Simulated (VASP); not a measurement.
# Sr4Er (R-3m) in VASP: notebook, part 2 of 2

VASP 6.6.1.

**4. Relaxation of cell and atoms, PBE**

INCAR

```
SYSTEM = Sr4Er
ALGO     = Normal         ! electronic algorithm
EDIFF    = 1E-7           ! SCF threshold, eV
EDIFFG   = -0.04          ! ionic threshold
ENCUT    = 500            ! plane-wave cutoff, eV
GGA      = PE             ! functional
GGA_COMPAT= .FALSE.      
IBRION   = 2              ! ionic algorithm
ISIF     = 3              ! what is computed and relaxed
ISMEAR   = 0              ! smearing method
LASPH    = .TRUE.         ! aspherical terms in the spheres
LCHARG   = .FALSE.        ! write CHGCAR
LMAXMIX  = 6              ! l up to which the mixer works
LREAL    = .FALSE.        ! projectors in reciprocal space
LWAVE    = .FALSE.        ! write WAVECAR
NELM     = 200            ! most SCF steps
NELMIN   = 4            
NSW      = 90             ! ionic steps
PREC     = Accurate       ! precision mode
SIGMA    = 0.1            ! smearing width, eV
```

KPOINTS

```
k-points
0
G
  3 3 3
  0 0 0
```

POSCAR

```
Sr4Er
1.0
    3.1625710300      1.8259112400      4.0582273700
   -3.1625710300      1.8259112400      4.0582273700
    0.0000000000     -3.6518224800      4.0582273700
Sr Er
4 1
Direct
    0.5000000000      0.5000000000      0.0000000000
    0.0000000000      0.5000000000      0.5000000000
    0.5000000000      0.0000000000      0.5000000000
    0.0000000000      0.0000000000      0.0000000000
    0.5000000000      0.5000000000      0.5000000000
```

Potentials or basis: VASP PAW PBE potentials, release 64 (Sr_sv, Er_3), 4f in core.

On the command line:

```console
> cat potpaw_PBE.64/Sr_sv/POTCAR potpaw_PBE.64/Er_3/POTCAR > POTCAR
> mpirun -np 1 vasp_std > vasp.out
```

OUTCAR:

```text
SYSTEM = Sr4Er
   EDIFF = 1E-7
   EDIFFG = -0.04
   ENCUT = 500
   GGA = PE
   IBRION = 2
   ISIF = 3
   ISMEAR = 0
   LASPH = .TRUE.
   LREAL = .FALSE.
   NELM = 200
   NELMIN = 4
   NSW = 90
   PREC = Accurate

 ion  position               nearest neighbor table
   1  0.500  0.500  0.000-   5 2.73   5 2.73   4 3.16   4 3.16   3 3.16   3 3.16   2 3.16   2 3.16
                             3 4.45   2 4.45   3 4.45   2 4.45   4 4.45   4 4.45
   2  0.000  0.500  0.500-   5 2.73   5 2.73   3 3.16   3 3.16   4 3.16   1 3.16   4 3.16   1 3.16
                             4 4.45   1 4.45   4 4.45   1 4.45   3 4.45   3 4.45
   3  0.500  0.000  0.500-   5 2.73   5 2.73   2 3.16   2 3.16   1 3.16   4 3.16   1 3.16   4 3.16
                             1 4.45   1 4.45   4 4.45   4 4.45   2 4.45   2 4.45
   4  0.000  0.000  0.000-   1 3.16   1 3.16   2 3.16   2 3.16   3 3.16   3 3.16   5 4.18   5 4.18
                             5 4.18   5 4.18   5 4.18   5 4.18   2 4.45   3 4.45   3 4.45   2 4.45
   5  0.500  0.500  0.500-   2 2.73   3 2.73   3 2.73   2 2.73   1 2.73   1 2.73   4 4.18   4 4.18
                             4 4.18   4 4.18   4 4.18   4 4.18

  LATTYP: Found a trigonal (rhomboedric) cell.
 ALAT       =     5.4593971107
 COS(alpha) =     0.3288475140

  Lattice vectors:

 A1 = (   3.1625710300,   1.8259112400,   4.0582273700)
 A2 = (  -3.1625710300,   1.8259112400,   4.0582273700)
 A3 = (   0.0000000000,  -3.6518224800,   4.0582273700)

Analysis of symmetry for initial positions (statically):
=====================================================================
 Subroutine PRICEL returns:
 Original cell was already a primitive cell.

 Routine SETGRP: Setting up the symmetry group for a
 trigonal (rhombohedral) supercell.

 Subroutine GETGRP returns: Found 12 space group operations
 (whereof 12 operations were pure point group operations)
 out of a pool of 12 trial point group operations.

The static configuration has the point symmetry D_3d.

Analysis of symmetry for dynamics (positions and initial velocities):
=====================================================================
 Subroutine PRICEL returns:
 Original cell was already a primitive cell.

 Routine SETGRP: Setting up the symmetry group for a
 trigonal (rhombohedral) supercell.

 Subroutine GETGRP returns: Found 12 space group operations
[... 111 lines left out ...]
  volume/ion in A,a.u.               =      28.12       189.77
  Fermi-wavevector in a.u.,A,eV,Ry     =   1.152049  2.177057 18.057886  1.327217
  Thomas-Fermi vector in A             =   2.288703
   LORBIT       =      0    0 simple, 1 ext, 2 COOP (PROOUT), +10 PAW based schemes
   GGA     = PE    functional components
   LHFCALC =     F    Hartree Fock is set to
   AEXX    =    0.0000 exact exchange contribution
   IVDW    =     0    specifies the selected vdW correction
   LEPSILON=     F    determine dielectric tensor
   LRPA    =     F    only Hartree local field effects (RPA)
 conjugate gradient relaxation of ions
 non-spin polarized calculation
 Gauss-broadening in eV      SIGMA  =   0.10
  energy-cutoff  :      500.00
  volume of cell :      140.61
 maximum number of plane-waves:      3585
   NGX = 19   NGY = 19   NGZ = 19

--------------------------------------- Ionic step        1  -------------------------------------------

 number of electron      48.9999999 magnetization

 Free energy of the ion-electron system (eV)
  ---------------------------------------------------
  ext. energy  EPLUGINS =         0.00000000
  ---------------------------------------------------
  free energy    TOTEN  =        -0.83021984 eV

  energy without entropy =       -0.80331400  energy(sigma->0) =       -0.81676692

 E-fermi :   3.8715     XC(G=0):  -9.6604

 val. band max:        3.7996260954   @ k =   0.3333   0.3333   0.3333
 cond. band min:       3.8944432223   @ k =   0.0000   0.0000   0.0000
 fundamental gap:      0.0948171269
 Fermi energy:         3.8715199750

 k-point     1 :       0.0000    0.0000    0.0000
  band No.  band energies     occupation
      1     -32.0307      2.00000
      2     -31.7022      2.00000
      3     -31.5396      2.00000
      4     -31.5396      2.00000
      5     -21.3836      2.00000
      6     -20.8491      2.00000
[... 291 lines left out ...]
  FREE ENERGIE OF THE ION-ELECTRON SYSTEM (eV)
  ---------------------------------------------------
  free  energy   TOTEN  =        -7.9030382292 eV

  energy  without entropy=       -7.8293202651  energy(sigma->0) =       -7.86617925

[... ionic steps 4 to 8 ...]

--------------------------------------- Ionic step        9  -------------------------------------------

 number of electron      48.9999994 magnetization

------------------------ aborting loop because EDIFF is reached ----------------------------------------
[... 73 lines left out ...]
--------------------------------------- Ionic step       11  -------------------------------------------

 number of electron      48.9999992 magnetization

 Free energy of the ion-electron system (eV)
  ---------------------------------------------------
  ext. energy  EPLUGINS =         0.00000000
  ---------------------------------------------------
  free energy    TOTEN  =        -8.07736797 eV

  energy without entropy =       -7.96731758  energy(sigma->0) =       -8.02234278

 E-fermi :   0.9574     XC(G=0):  -7.2128

 val. band max:        0.9549762965   @ k =   0.3333   0.3333   0.0000
 cond. band min:       0.9700830251   @ k =  -0.3333   0.3333   0.0000
 fundamental gap:      0.0151067287
 Fermi energy:         0.9573501511

 k-point     1 :       0.0000    0.0000    0.0000
  band No.  band energies     occupation
      1     -36.1435      2.00000
      2     -35.0990      2.00000
      3     -35.0938      2.00000
      4     -35.0938      2.00000
      5     -24.1703      2.00000
      6     -24.1703      2.00000
[... 213 lines left out ...]
  FREE ENERGIE OF THE ION-ELECTRON SYSTEM (eV)
  ---------------------------------------------------
  free  energy   TOTEN  =        -8.0773679725 eV

  energy  without entropy=       -7.9673175846  energy(sigma->0) =       -8.02234278

 reached required accuracy - stopping structural energy minimisation
```

OSZICAR:

```text
N       E                     dE             d eps       ncg     rms          rms(c)
DAV:   1     0.348566314866E+03    0.34857E+03   -0.23821E+04   540   0.159E+03
DAV:   2     0.213139036233E+02   -0.32725E+03   -0.31858E+03   584   0.462E+02
DAV:   3     0.101369618208E+00   -0.21213E+02   -0.20525E+02   608   0.865E+01
[... 165 lines left out ...]
DAV:   8    -0.807736712331E+01   -0.57843E-04   -0.24145E-04   624   0.103E-01    0.133E-02
DAV:   9    -0.807736683837E+01    0.28494E-06   -0.24411E-05   480   0.168E-02    0.773E-03
DAV:  10    -0.807736783189E+01   -0.99353E-06   -0.17001E-06   472   0.685E-03    0.289E-03
DAV:  11    -0.807736799139E+01   -0.15949E-06   -0.20198E-07   286   0.336E-03    0.127E-03
DAV:  12    -0.807736797255E+01    0.18838E-07   -0.66198E-08   239   0.275E-03
  11 F= -.80773680E+01 E0= -.80223428E+01  d E =-.326039E-02
```

Run time: 2.5 min. Hardware: 1 thread of Intel Xeon 6975P-C (Granite Rapids), shared host; peak memory 0.25 GiB.

Results:

```yaml
Free_energy: -8.0774 eV
Relaxed_volume: 56.25 Å³/atom
Relaxed_cell: a = 6.573 Å, b = 6.573 Å, c = 6.573 Å, α = 85.23°, β = 85.23°, γ = 85.23°
Space_group_after_relaxing_to_0.1_Å: R-3m (No. 166)
Energy_gained_by_relaxing: 1449.4 meV/atom
Ionic_steps: 11
Pressure_after_relaxing: -0.1 GPa
Band_gap_on_the_k_mesh: zero (an odd number of electrons rules out a gap without spin polarisation)
```

The path:
| step | energy change (eV) | largest force (eV/Å) | pressure (GPa) | volume (Å³) |
| --- | --- | --- | --- | --- |
| 1 | 0.0000 | 0.0000 | 22.86 | 140.61 |
| 2 | -6.6885 | 0.0000 | 2.68 | 238.17 |
| 3 | -7.0728 | 0.0000 | 0.82 | 270.02 |
| 4 | -6.9526 | 0.0000 | -1.18 | 341.70 |
| 5 | -7.1442 | 0.0000 | -0.18 | 297.83 |
| 6 | -7.1451 | 0.0000 | -0.06 | 293.93 |
| 7 | -7.1579 | 0.0000 | -0.07 | 292.37 |
| 8 | -7.1954 | 0.0000 | -0.07 | 287.51 |
| 9 | -7.2420 | 0.0000 | 0.10 | 276.93 |
| 10 | -7.2439 | 0.0000 | 0.19 | 273.44 |
| 11 | -7.2471 | 0.0000 | -0.07 | 281.25 |

Final structure:
```
CELL_PARAMETERS angstrom
4.45086 2.56971 4.09837
-4.45086 2.56971 4.09837
0.00000 -5.13941 4.09837
ATOMIC_POSITIONS crystal
Sr 0.50000 0.50000 0.00000
Sr 0.00000 0.50000 0.50000
Sr 0.50000 0.00000 0.50000
Sr 0.00000 0.00000 0.00000
Er 0.50000 0.50000 0.50000
```

Levels at points of the mesh, in eV from the Fermi level:
```tsv
k point	band 21	band 22	band 23	band 24	band 25	band 26	band 27	band 28
(0.00, 0.00, 0.00)	-0.85	-0.32	-0.32	-0.26	-0.26	-0.24	0.76	0.76
```

Caveat: the k points lie up to 0.32 Å⁻¹ apart in the final cell, too coarse for converged energies and pressures of a metal; the volume moved by over 15 % at a fixed basis, so the end points are rough; spin-orbit coupling is left out, which moves the levels of the heavy elements; the 4f electrons are frozen in the core, so they carry no moment and show no levels.

**5. Single point, PBE**

This run uses another cell than the first one, of 56.71 Å³/atom.

INCAR

```
PREC     = Accurate       # precision mode
ENCUT    = 500            # plane-wave cutoff, eV
EDIFF    = 1E-6           # SCF threshold, eV
ISMEAR   = 0              # smearing method
SIGMA    = 0.1            # smearing width, eV
LREAL    = False          # projectors in reciprocal space
LASPH    = True           # aspherical terms in the spheres
NELM     = 200            # most SCF steps
ALGO     = Normal         # electronic algorithm
ISIF     = 2              # what is computed and relaxed
LWAVE    = False          # write WAVECAR
LCHARG   = False          # write CHGCAR
GGA      = PE             # functional
NBANDS   = 32             # bands
GGA_COMPAT= False        
LMAXMIX  = 6              # l up to which the mixer works
```

KPOINTS

```
regular mesh
0
Gamma
  6 6 6
```

Edit POSCAR of step 4 so:

```diff
@@ -2,5 +2,5 @@
 1.0
-    3.1625710300      1.8259112400      4.0582273700
-   -3.1625710300      1.8259112400      4.0582273700
-    0.0000000000     -3.6518224800      4.0582273700
+    4.4853055345      2.5895923577      4.0688248715
+   -4.4853055345      2.5895923577      4.0688248715
+    0.0000000000     -5.1791847155      4.0688248715
 Sr Er
```

On the command line:

```console
> cat potpaw_PBE.64/Sr_sv/POTCAR potpaw_PBE.64/Er_3/POTCAR > POTCAR
> mpirun -np 1 vasp_std > vasp.out
```

Wall time 1.8 min (1 thread of Intel Xeon 6975P-C (Granite Rapids), shared host); peak memory 0.46 GiB.

Results (log left out):

```
Free energy            : -8.1078 eV
Pressure               : 0.0 GPa
Band gap on the k mesh : zero (an odd number of electrons rules out a gap without spin polarisation)
```

Levels at points of the mesh, in eV from the Fermi level:
```csv
k point,band 22,band 23,band 24,band 25,band 26,band 27
"(0.00, 0.00, 0.00)",-0.30,-0.30,-0.24,-0.24,-0.22,0.77
"(0.50, 0.00, 0.00)",-0.11,-0.01,-0.01,0.17,0.28,0.60
"(0.50, 0.50, 0.00)",-1.04,-0.88,0.08,0.10,0.85,0.94
"(0.50, 0.50, 0.50)",-0.68,-0.68,-0.46,-0.16,-0.03,-0.03
```

Caveat: spin-orbit coupling is left out, which moves the levels of the heavy elements; the 4f electrons are frozen in the core, so they carry no moment and show no levels.

**6. Relaxation of cell and atoms, PBE**

This run uses another cell than the first one, of 56.05 Å³/atom.

INCAR

```
SYSTEM = Sr4Er
  PREC = Accurate
  ENCUT = 500
  EDIFF = 1E-7
  ISMEAR = 0
  SIGMA = 0.1
  LREAL = .FALSE.
  LASPH = .TRUE.
  NELM = 200
  ALGO = Normal
  ISIF = 3
  LWAVE = .FALSE.
  LCHARG = .FALSE.
  GGA = PE
  IBRION = 2
  NSW = 100
  EDIFFG = -0.01
  GGA_COMPAT = .FALSE.
  NELMIN = 4
  LMAXMIX = 6
```

KPOINTS

```
Automatic mesh
0
G
  6 6 6
  0 0 0
```

Edit POSCAR of step 5 so:

```diff
@@ -2,5 +2,5 @@
 1.0
-    4.4853055345      2.5895923577      4.0688248715
-   -4.4853055345      2.5895923577      4.0688248715
-    0.0000000000     -5.1791847155      4.0688248715
+    4.4671800196      2.5791275868      4.0540297891
+   -4.4671800196      2.5791275868      4.0540297891
+    0.0000000000     -5.1582551737      4.0540297891
 Sr Er
```

Potentials or basis: VASP PAW PBE potentials, release 64 (Sr_sv, Er_3), 4f in core.

On the command line:

```console
> cat potpaw_PBE.64/Sr_sv/POTCAR potpaw_PBE.64/Er_3/POTCAR > POTCAR
> mpirun -np 1 vasp_std > vasp.out
```

Wall time 4.3 min (1 thread of Intel Xeon 6975P-C (Granite Rapids), shared host); peak memory 0.48 GiB.

Results (log left out):

- Free energy: -8.1076 eV
- Relaxed volume: 56.87 Å³/atom
- Relaxed cell: a = 6.592 Å, b = 6.592 Å, c = 6.592 Å, α = 85.83°, β = 85.83°, γ = 85.83°
- Space group after relaxing (to 0.1 Å): R-3m (No. 166)
- Energy gained by relaxing: 0.4 meV/atom
- Ionic steps: 3
- Pressure after relaxing: 0.0 GPa
- Band gap on the k mesh: zero (an odd number of electrons rules out a gap without spin polarisation)

The path:
```csv
step,energy change (eV),largest force (eV/Å),pressure (GPa),volume (Å³)
1,0.0000,0.0000,0.14,280.25
2,-0.0013,0.0000,0.07,282.22
3,-0.0019,0.0000,0.01,284.34
```

Final structure:
```
Sr Er
1.0
     4.48871    2.59156    4.07381
    -4.48871    2.59156    4.07381
     0.00000   -5.18312    4.07381
Sr Er
4 1
Direct
  0.50000 0.50000 0.00000
  0.00000 0.50000 0.50000
  0.50000 0.00000 0.50000
  0.00000 0.00000 0.00000
  0.50000 0.50000 0.50000
```

Levels at points of the mesh, in eV from the Fermi level:
```tsv
k point	band 23	band 24	band 25	band 26	band 27	band 28
(0.00, 0.00, 0.00)	-0.30	-0.23	-0.23	-0.22	0.77	0.77
(0.50, 0.00, 0.00)	-0.01	-0.01	0.16	0.28	0.59	0.78
(0.50, 0.50, 0.00)	-0.88	0.08	0.10	0.85	0.93	1.26
(0.50, 0.50, 0.50)	-0.68	-0.46	-0.17	-0.03	-0.03	1.91
```

Caveat: spin-orbit coupling is left out, which moves the levels of the heavy elements; the 4f electrons are frozen in the core, so they carry no moment and show no levels. Spin polarisation is off, so any magnetic state and its effect on volume and gap are missing.

**7. The runs side by side**

| task | cell | k mesh | gap on the mesh (eV) | pressure (GPa) | relaxed volume (Å³/atom) |
| --- | --- | --- | --- | --- | --- |
| single point | a = 5.459 Å, angles 70.8°, 5 atoms | 3 × 3 × 3 | none | 22.9 | - |
| single point | a = 6.561 Å, angles 85.8°, 5 atoms | 3 × 3 × 3 | none | 0.0 | - |
| relaxation of cell and atoms | relaxed from a = 5.459 Å, angles 70.8°, 5 atoms | 3 × 3 × 3 | none | -0.1 | 56.25 |
| single point | a = 6.586 Å, angles 85.8°, 5 atoms | 6 × 6 × 6 | none | 0.0 | - |
| relaxation of cell and atoms | relaxed from a = 6.561 Å, angles 85.8°, 5 atoms | 6 × 6 × 6 | none | 0.0 | 56.87 |

Alike in all rows: level PBE; potentials or basis VASP PAW PBE potentials, release 64 (Sr_sv, Er_3), 4f in core; no spin polarisation; cutoff (eV) 500; smearing gaussian 0.1 eV.

Caveats: some runs use coarse meshes; spin-orbit coupling is left out, which moves the levels of the heavy elements; the 4f electrons are frozen in the core, so they carry no moment and show no levels; the volume moved by over 15 % at a fixed basis, so the end points are rough (at least some runs).

Absolute energies hang on the potentials; compare differences alone.

The gap in the log of VASP goes by the Fermi energy; the results here count the filled bands.